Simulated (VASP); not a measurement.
# InAs (F-43m) in VASP: further runs

The runs below take InAs through single point, with LDA.

All numbers are computed with VASP 6.6.1; they aren't measurements. Logs are shortened: lines on timing, memory, paths and dates and some standing lists are left out, and cuts for length are marked.

### Step 1. The cell of the first run

The structure is cubic, space group F-43m (No. 216). The conventional cell has a = 6.026 Å, b = 6.026 Å, c = 6.026 Å, α = 90.00°, β = 90.00°, γ = 90.00°. Within 3.4 Å of In (site symmetry -43m) lie 4 As at 2.61 Å. As (site symmetry -43m) has 4 In at 2.61 Å within 3.4 Å.

### Step 2. Single point, LDA

Input file INCAR:

```
SYSTEM = InAs
PREC = Accurate
ENCUT = 500
EDIFF = 1E-6
ISMEAR = 0
SIGMA = 0.1
LREAL = .False.
LASPH = .True.
NELM = 120
ALGO = Normal
ISIF = 2
LWAVE = .False.
LCHARG = .False.
GGA = CA
NBANDS = 16
GGA_COMPAT = .False.
```

Input file KPOINTS:

```
regular mesh
0
Gamma
  12 12 12
  0 0 0
```

Input file POSCAR:

```
InAs
1.0
    0.0000000000      3.0129536338      3.0129536338
    3.0129536338      0.0000000000      3.0129536338
    3.0129536338      3.0129536338      0.0000000000
In As
1 1
Direct
    0.0000000000      0.0000000000      0.0000000000
    0.2500000000      0.2500000000      0.2500000000
```

Potentials or basis: VASP PAW LDA potentials, release 64 (In_d, As).

The run is started by

```bash
$ cat potpaw_LDA.64/In_d/POTCAR potpaw_LDA.64/As/POTCAR > POTCAR
$ mpirun -np 1 vasp_std > vasp.out
```

OUTCAR:

```text
SYSTEM = InAs
   PREC = Accurate
   ENCUT = 500
   EDIFF = 1E-6
   ISMEAR = 0
   LREAL = .False.
   LASPH = .True.
   NELM = 120
   ISIF = 2
   GGA = CA

 ion  position               nearest neighbor table
   1  0.000  0.000  0.000-   2 2.61   2 2.61   2 2.61   2 2.61
   2  0.250  0.250  0.250-   1 2.61   1 2.61   1 2.61   1 2.61

  LATTYP: Found a face centered cubic cell.
 ALAT       =     6.0259072676

  Lattice vectors:

 A1 = (   0.0000000000,   3.0129536338,   3.0129536338)
 A2 = (   3.0129536338,   0.0000000000,   3.0129536338)
 A3 = (   3.0129536338,   3.0129536338,   0.0000000000)

Analysis of symmetry for initial positions (statically):
=====================================================================
 Subroutine PRICEL returns:
 Original cell was already a primitive cell.

 Routine SETGRP: Setting up the symmetry group for a
 face centered cubic supercell.

 Subroutine GETGRP returns: Found 24 space group operations
 (whereof 24 operations were pure point group operations)
 out of a pool of 48 trial point group operations.

The static configuration has the point symmetry T_d .

Analysis of symmetry for dynamics (positions and initial velocities):
=====================================================================
 Subroutine PRICEL returns:
 Original cell was already a primitive cell.

 Routine SETGRP: Setting up the symmetry group for a
 face centered cubic supercell.

 Subroutine GETGRP returns: Found 24 space group operations
 (whereof 24 operations were pure point group operations)
 out of a pool of 48 trial point group operations.

The dynamic configuration has the point symmetry T_d .

 Subroutine INISYM returns: Found 24 space group operations
 (whereof 24 operations are pure point group operations),
 and found     1 'primitive' translations

----------------------------------------------------------------------------------------

                                     Primitive cell

  volume of cell :      54.7025

  direct lattice vectors                    reciprocal lattice vectors
     0.000000000  3.012953634  3.012953634    -0.165950114  0.165950114  0.165950114
     3.012953634  0.000000000  3.012953634     0.165950114 -0.165950114  0.165950114
     3.012953634  3.012953634  0.000000000     0.165950114  0.165950114 -0.165950114

  length of vectors
     4.260959892  4.260959892  4.260959892     0.287434030  0.287434030  0.287434030

  position of ions in fractional coordinates (direct lattice)
     0.000000000  0.000000000  0.000000000
     0.250000000  0.250000000  0.250000000

  ion indices of the primitive-cell ions
   primitive index   ion index
                 1           1
                 2           2

----------------------------------------------------------------------------------------

 KPOINTS: regular mesh

Automatic generation of k-mesh.
 Grid dimensions read from file:
 generate k-points for:   12   12   12

 Generating k-lattice:

  Cartesian coordinates                     Fractional coordinates (reciprocal lattice)
    -0.013829176  0.013829176  0.013829176     0.083333333  0.000000000  0.000000000
     0.013829176 -0.013829176  0.013829176     0.000000000  0.083333333  0.000000000
     0.013829176  0.013829176 -0.013829176     0.000000000  0.000000000  0.083333333

  Length of vectors
     0.023952836  0.023952836  0.023952836

  Shift w.r.t. Gamma in fractional coordinates (k-lattice)
     0.000000000  0.000000000  0.000000000

 Subroutine IBZKPT returns following result:
 ===========================================

 Found     72 irreducible k-points:

 Following reciprocal coordinates:
            Coordinates               Weight
  0.000000  0.000000  0.000000      1.000000
  0.083333  0.000000  0.000000      8.000000
  0.166667  0.000000  0.000000      8.000000
  0.250000  0.000000  0.000000      8.000000
  0.333333  0.000000  0.000000      8.000000
  0.416667  0.000000  0.000000      8.000000
[... 16 lines left out ...]
  0.500000  0.166667  0.000000     24.000000
 -0.416667  0.166667  0.000000     24.000000
 [... further k-points ...]
   k-points           NKPTS =     72   k-points in BZ     NKDIM =     72   number of bands    NBANDS=     16
   number of dos      NEDOS =    301   number of ions     NIONS =      2
   total plane-waves  NPLWV =  32768
   dimension x,y,z NGX =    32 NGY =   32 NGZ =   32
   dimension x,y,z NGXF=    64 NGYF=   64 NGZF=   64
   ions per type =               1   1
   NGX,Y,Z   is equivalent  to a cutoff of  12.49, 12.49, 12.49 a.u.
   NGXF,Y,Z  is equivalent  to a cutoff of  24.97, 24.97, 24.97 a.u.
 SYSTEM =  InAs
   PREC   = accura    normal or accurate (medium, high low for compatibility)
   ISTART =      0    job   : 0-new  1-cont  2-samecut
   ICHARG =      2    charge: 1-file 2-atom 10-const
   ISPIN  =      1    spin polarized calculation?
   LNONCOLLINEAR =      F non collinear calculations
   LSORBIT =      F    spin-orbit coupling
   LASPH  =      T    aspherical Exc in radial PAW
   ENCUT  =  500.0 eV  36.75 Ry    6.06 a.u.   7.77  7.77  7.77*2*pi/ulx,y,z
   NELM   =    120;   NELMIN=  2; NELMDL= -5     # of ELM steps
   EDIFF  = 0.1E-05   stopping-criterion for ELM
   LREAL  =      F    real-space projection
   EDIFFG = 0.1E-04   stopping-criterion for IOM
   NSW    =      0    number of steps for IOM
   IBRION =     -1    ionic relax: 0-MD 1-quasi-New 2-CG
   NFREE  =      0    steps in history (QN), initial steepest desc. (CG)
   ISIF   =      2    stress and relaxation
   ISYM   =      2    0-nonsym 1-usesym 2-fastsym
   POTIM  = 0.5000    time-step for ionic-motion
   TEBEG  =    0.0;   TEEND  =   0.0 temperature during run
   PSTRESS=    0.0 pullay stress
   NELECT =      18.0000    total number of electrons
   NUPDOWN=      -1.0000    fix difference up-down
   EMIN   =  10.00;   EMAX   =-10.00  energy-range for DOS
   EFERMI =   0.00;   METHOD = LEGACY
   ISMEAR =     0;   SIGMA  =   0.10  broadening in eV -4-tet -1-fermi 0-gaus
   EFERMI_NEDOS =   21; number of points for ismear=-14 and -15
   IALGO  =     38    algorithm
   IMIX   =      4    mixing-type and parameters
     AMIX     =   0.40;   BMIX     =  1.00
     AMIX_MAG =   1.60;   BMIX_MAG =  1.00
  volume/ion in A,a.u.               =      27.35       184.58
  Fermi-wavevector in a.u.,A,eV,Ry     =   1.130221  2.135807 17.380063  1.277399
  Thomas-Fermi vector in A             =   2.266916
   LORBIT       =      0    0 simple, 1 ext, 2 COOP (PROOUT), +10 PAW based schemes
   GGA     = CA    functional components
   LHFCALC =     F    Hartree Fock is set to
   AEXX    =    0.0000 exact exchange contribution
   IVDW    =     0    specifies the selected vdW correction
   LEPSILON=     F    determine dielectric tensor
   LRPA    =     F    only Hartree local field effects (RPA)
 non-spin polarized calculation
 Gauss-broadening in eV      SIGMA  =   0.10
  energy-cutoff  :      500.00
  volume of cell :       54.70
 maximum number of plane-waves:      1411
   NGX = 15   NGY = 15   NGZ = 15

 number of electron      17.9999992 magnetization

 Free energy of the ion-electron system (eV)
  ---------------------------------------------------
  ext. energy  EPLUGINS =         0.00000000
  ---------------------------------------------------
  free energy    TOTEN  =        -9.02983925 eV

  energy without entropy =       -9.02969014  energy(sigma->0) =       -9.02976470

 E-fermi :   4.5028     XC(G=0):  -9.4573

 val. band max:        4.4452403581   @ k =   0.0000   0.0000   0.0000
 cond. band min:       5.1885794574   @ k =   0.0833   0.0000   0.0000
 fundamental gap:      0.7433390993
 Fermi energy:         4.5027952862

 k-point     1 :       0.0000    0.0000    0.0000
  band No.  band energies     occupation
      1      -9.9334      2.00000
      2      -9.9334      2.00000
      3      -9.9334      2.00000
      4      -9.8003      2.00000
      5      -9.8003      2.00000
      6      -7.5375      2.00000
[... 8 lines left out ...]
     15      14.1908      0.00000
     16      14.1908      0.00000

 k-point     2 :       0.0833    0.0000    0.0000
  band No.  band energies     occupation
      1      -9.9436      2.00000
      2      -9.9305      2.00000
      3      -9.9305      2.00000
      4      -9.8004      2.00000
      5      -9.8004      2.00000
      6      -7.4629      2.00000
[... 8 lines left out ...]
     15      13.5499      0.00000
     16      13.5499      0.00000

 k-point     3 :       0.1667    0.0000    0.0000
  band No.  band energies     occupation
      1      -9.9704      2.00000
      2      -9.9230      2.00000
      3      -9.9230      2.00000
      4      -9.8004      2.00000
      5      -9.8004      2.00000
      6      -7.2474      2.00000
[... 8 lines left out ...]
     15      13.0295      0.00000
     16      13.0295      0.00000

 k-point     4 :       0.2500    0.0000    0.0000
  band No.  band energies     occupation
      1     -10.0048      2.00000
      2      -9.9139      2.00000
      3      -9.9139      2.00000
      4      -9.7991      2.00000
      5      -9.7991      2.00000
      6      -6.9173      2.00000
[... 8 lines left out ...]
     15      12.9904      0.00000
     16      12.9904      0.00000

 k-point     5 :       0.3333    0.0000    0.0000
  band No.  band energies     occupation
      1     -10.0370      2.00000
      2      -9.9062      2.00000
      3      -9.9062      2.00000
      4      -9.7964      2.00000
      5      -9.7964      2.00000
      6      -6.5253      2.00000
[... 8 lines left out ...]
     15      13.5079      0.00000
     16      13.5079      0.00000

 k-point     6 :       0.4167    0.0000    0.0000
  band No.  band energies     occupation
      1     -10.0594      2.00000
      2      -9.9016      2.00000
      3      -9.9016      2.00000
      4      -9.7933      2.00000
      5      -9.7933      2.00000
      6      -6.1734      2.00000
[... 8 lines left out ...]
     15      14.4348      0.00000
     16      14.4348      0.00000

 k-point     7 :       0.5000    0.0000    0.0000
  band No.  band energies     occupation
      1     -10.0673      2.00000
      2      -9.9001      2.00000
      3      -9.9001      2.00000
      4      -9.7919      2.00000
      5      -9.7919      2.00000
      6      -6.0229      2.00000
[... 8 lines left out ...]
     15      15.1826      0.00000
     16      15.1826      0.00000

 k-point     8 :       0.0833    0.0833    0.0000
  band No.  band energies     occupation
      1      -9.9500      2.00000
      2      -9.9278      2.00000
      3      -9.9278      2.00000
      4      -9.8024      2.00000
      5      -9.7987      2.00000
      6      -7.4381      2.00000
[... 8 lines left out ...]
     15      12.8326      0.00000
     16      14.2654      0.00000

 k-point     9 :       0.1667    0.0833    0.0000
  band No.  band energies     occupation
      1      -9.9720      2.00000
      2      -9.9217      2.00000
      3      -9.9204      2.00000
      4      -9.8045      2.00000
      5      -9.7972      2.00000
      6      -7.2699      2.00000
[... 8 lines left out ...]
     15      13.1571      0.00000
     16      13.8563      0.00000
[... 172 lines left out ...]
 k-point    19 :       0.1667    0.1667    0.0000
  band No.  band energies     occupation
      1      -9.9919      2.00000
      2      -9.9126      2.00000
      3      -9.9126      2.00000
      4      -9.8090      2.00000
      5      -9.7943      2.00000
      6      -7.1523      2.00000
[... 8 lines left out ...]
     15      13.7533      0.00000
     16      14.4870      0.00000

 k-point    20 :       0.2500    0.1667    0.0000
  band No.  band energies     occupation
      1     -10.0182      2.00000
      2      -9.9039      2.00000
      3      -9.9025      2.00000
      4      -9.8126      2.00000
      5      -9.7917      2.00000
      6      -6.9074      2.00000
[... 8 lines left out ...]
     15      14.4014      0.00000
     16      14.4411      0.00000

 k-point    21 :       0.3333    0.1667    0.0000
  band No.  band energies     occupation
      1     -10.0443      2.00000
      2      -9.8977      2.00000
      3      -9.8934      2.00000
      4      -9.8133      2.00000
      5      -9.7894      2.00000
      6      -6.5673      2.00000
[... 8 lines left out ...]
     15      14.4117      0.00000
     16      14.5984      0.00000

 k-point    22 :       0.4167    0.1667    0.0000
  band No.  band energies     occupation
      1     -10.0650      2.00000
      2      -9.8942      2.00000
      3      -9.8876      2.00000
      4      -9.8105      2.00000
      5      -9.7882      2.00000
      6      -6.1966      2.00000
[... 8 lines left out ...]
     15      14.4828      0.00000
     16      15.2365      0.00000

 k-point    23 :       0.5000    0.1667    0.0000
  band No.  band energies     occupation
      1     -10.0765      2.00000
      2      -9.8931      2.00000
      3      -9.8857      2.00000
      4      -9.8052      2.00000
      5      -9.7896      2.00000
      6      -5.9146      2.00000
[... 8 lines left out ...]
     15      14.7782      0.00000
     16      15.3035      0.00000

 k-point    24 :      -0.4167    0.1667    0.0000
  band No.  band energies     occupation
      1     -10.0763      2.00000
      2      -9.8936      2.00000
      3      -9.8872      2.00000
      4      -9.7999      2.00000
      5      -9.7940      2.00000
      6      -5.8700      2.00000
[... 8 lines left out ...]
     15      14.1245      0.00000
     16      14.4990      0.00000

 [... further k-points ...]

------------------------ aborting loop because EDIFF is reached ----------------------------------------

  FORCE on cell =-STRESS in cart. coord.  units (eV):
  Direction    XX          YY          ZZ          XY          YZ          ZX
  --------------------------------------------------------------------------------------
  -------------------------------------------------------------------------------------
  Total        0.0505324      0.0505324      0.0505324     -0.0000000      0.0000000      0.0000000
  in kB        1.4800401      1.4800401      1.4800401     -0.0000000      0.0000000      0.0000000
  external PRESSURE =       1.4800401 kB  Pullay stress =       0.0000000 kB

 VOLUME and BASIS-vectors are now :
 -----------------------------------------------------------------------------
  energy-cutoff  :      500.00
  volume of cell :       54.70
      direct lattice vectors                 reciprocal lattice vectors
     0.000000000  3.012953634  3.012953634    -0.165950114  0.165950114  0.165950114
     3.012953634  0.000000000  3.012953634     0.165950114 -0.165950114  0.165950114
     3.012953634  3.012953634  0.000000000     0.165950114  0.165950114 -0.165950114

 POSITION                                       TOTAL-FORCE (eV/Angst)
 -----------------------------------------------------------------------------------
      0.00000      0.00000      0.00000         0.000000      0.000000      0.000000
      1.50648      1.50648      1.50648        -0.000000     -0.000000     -0.000000
 -----------------------------------------------------------------------------------
    total drift:                               -0.000000     -0.000000     -0.000000

  FREE ENERGIE OF THE ION-ELECTRON SYSTEM (eV)
  ---------------------------------------------------
  free  energy   TOTEN  =        -9.0298392533 eV

  energy  without entropy=       -9.0296901444  energy(sigma->0) =       -9.02976470
```

It took 30 s on 1 thread of Intel Xeon 8481C, shared host; peak memory 0.19 GiB.

Results:

- Free energy: -9.0298 eV
- Pressure: 0.1 GPa
- Band gap on the k mesh: zero (filled and empty bands touch)

Levels at points of the mesh, in eV from the Fermi level:
```
           k point  band 5  band 6  band 7  band 8  band 9  band 10  band 11  band 12  band 13  band 14
(0.00, 0.00, 0.00)  -14.30  -12.04   -0.40   -0.06   -0.06    -0.06     3.77     3.77     3.77     7.26
(0.50, 0.00, 0.00)  -14.29  -10.53   -5.95   -1.07   -1.07     0.77     4.56     4.56     6.64     8.84
(0.50, 0.50, 0.00)  -14.28   -9.97   -6.02   -2.44   -2.44     1.35     1.90     9.01     9.15     9.15
```

Caveat: semilocal functionals underestimate gaps, and a narrow one can read as zero; spin-orbit coupling is left out, which moves the levels of the heavy elements.

### Step 3. Single point, LDA

This run uses another cell than the first one, of 28.37 Å³/atom.

Input file INCAR:

```
SYSTEM = InAs
PREC     = Accurate       ! precision mode
ENCUT    = 500            ! plane-wave cutoff, eV
EDIFF    = 1E-6           ! SCF threshold, eV
ISMEAR   = 0              ! smearing method
SIGMA    = 0.1            ! smearing width, eV
LREAL    = .FALSE.        ! projectors in reciprocal space
LASPH    = .TRUE.         ! aspherical terms in the spheres
NELM     = 120            ! most SCF steps
ALGO     = Normal         ! electronic algorithm
ISIF     = 2              ! what is computed and relaxed
LWAVE    = .FALSE.        ! write WAVECAR
LCHARG   = .FALSE.        ! write CHGCAR
GGA      = CA             ! functional
NBANDS   = 16             ! bands
GGA_COMPAT= .FALSE.
```

Input file KPOINTS:

```
Automatic mesh
0
G
  6 6 6
  0 0 0
```

Input file POSCAR:

```
InAs
1.0
    0.0000000000      3.0500000000      3.0500000000
    3.0500000000      0.0000000000      3.0500000000
    3.0500000000      3.0500000000      0.0000000000
In As
1 1
Direct
    0.0000000000      0.0000000000      0.0000000000
    0.2500000000      0.2500000000      0.2500000000
```

Potentials or basis: VASP PAW LDA potentials, release 64 (In_d, As).

The run is started by

```bash
$ cat potpaw_LDA.64/In_d/POTCAR potpaw_LDA.64/As/POTCAR > POTCAR
$ mpirun -np 1 vasp_std > vasp.out
```

It took 12 s on 1 thread of Intel Xeon 8481C, shared host; peak memory 0.16 GiB.

It converged, with:

```yaml
Free_energy: -8.9994 eV
Pressure: -1.8 GPa
Band_gap_on_the_k_mesh: zero (filled and empty bands touch)
```

Levels at points of the mesh, in eV from the Fermi level:
```csv
k point,band 5,band 6,band 7,band 8,band 9,band 10,band 11,band 12,band 13,band 14
"(0.00, 0.00, 0.00)",-14.22,-11.78,-0.56,-0.03,-0.03,-0.03,3.77,3.77,3.77,7.15
"(0.50, 0.00, 0.00)",-14.22,-10.38,-5.74,-0.99,-0.99,0.72,4.55,4.55,6.61,8.67
"(0.50, 0.50, 0.00)",-14.20,-9.86,-5.84,-2.29,-2.29,1.42,1.91,8.80,8.92,8.92
```

Caveat: semilocal functionals underestimate gaps, and a narrow one can read as zero; spin-orbit coupling is left out, which moves the levels of the heavy elements.

The gap in the log of VASP goes by the Fermi energy; the results here count the filled bands.